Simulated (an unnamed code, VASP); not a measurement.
# One calculation of P, two programs

The input INCAR:

```
PREC = Accurate
ENCUT = 600
EDIFF = 1E-6
ISMEAR = 0
SIGMA = 0.1
LREAL = F
LASPH = T
NELM = 60
ALGO = Normal
ISIF = 3
LWAVE = F
LCHARG = F
GGA = PE
IBRION = 2
NSW = 100
EDIFFG = -0.01
```

Contents of KPOINTS:

```
regular mesh
0
Gamma
  22 22 12
```

The input POSCAR:

```
P
1.0
    2.4541242897      0.0000000000      0.0000000000
    0.0000000000      2.4541242897      0.0000000000
    0.0000000000      0.0000000000      4.8800422316
P
2
Direct
    0.0000000000      0.0000000000      0.7594882208
    0.0000000000      0.0000000000      0.2405117792
```

Input for the unnamed code:

```yaml
crystal:
  lattice:
    - [2.4541242897, 0.0, 0.0]
    - [0.0, 2.4541242897, 0.0]
    - [0.0, 0.0, 4.8800422316]
  atoms:
    - { symbol: P, position: [0.0, 0.0, 0.7594882208] }
    - { symbol: P, position: [0.0, 0.0, 0.2405117792] }
basis:
  ecutwfc: 420
kpoints:
  mp_grid: { grid: [22, 22, 12] }
hamiltonian:
  xc: pbe
scf:
  occupations: { method: gaussian, width: 0.1 }
output:
  forces: true
  stress: true
  eigenvalues: true
relax:
  adjacent_minimum: "off"
  f_tol: 0.01
  max_steps: 80
  cell: { stress_tol: 0.05 }
```

Change from the starting cell: the structure that the rattled cell fell into.

Alike in both runs: task relaxation of cell and atoms; functional PBE; k mesh 22 × 22 × 12; occupations gaussian, width 0.1 eV; no spin polarisation.

```csv
,VASP,unnamed code
version,VASP 6.6.1,unnamed code
potentials or method,"VASP PAW PBE potentials, release 64 (P)","scalar-relativistic, plane waves, PAW"
plane-wave cutoff (eV),600,420
valence electrons in the cell,10,10
```

VASP gave:

| Quantity | Value |
| --- | --- |
| gap on the k mesh at the Fermi level, each at its own relaxed structure (eV) | none |
| relaxed volume (Å³/atom) | 14.57 |
| relaxed length of the cell vector where the two differ most in proportion (Å) | 4.875 |

Q: Which values does the unnamed code return?

A: gap on the k mesh at the Fermi level, each at its own relaxed structure (eV): none; relaxed volume (Å³/atom): 14.61; relaxed length of the cell vector where the two differ most in proportion (Å): 4.880.

A gap of «none» marks a metal or a gap that the smearing closes.

Time and hardware:

|  | unnamed code | VASP |
| --- | --- | --- |
| wall time | 65 s | not given |
| run on | 1 thread | 1 core |
| processor | Arm Neoverse V2 | Intel Xeon 6975P-C (Granite Rapids) |
| launch command | `dft run input.yaml --threads 1 --pin off --max-ram 2048MiB --backend cpu --events-out ev --progress --plain --runs-dir out` | `mpirun -np 1 vasp_std > vasp.out` |

Each time is that of a single run on a host shared with other jobs, which can slow it. The unnamed code's time covers its whole relaxation, of 7 steps. The unnamed code was a development build.
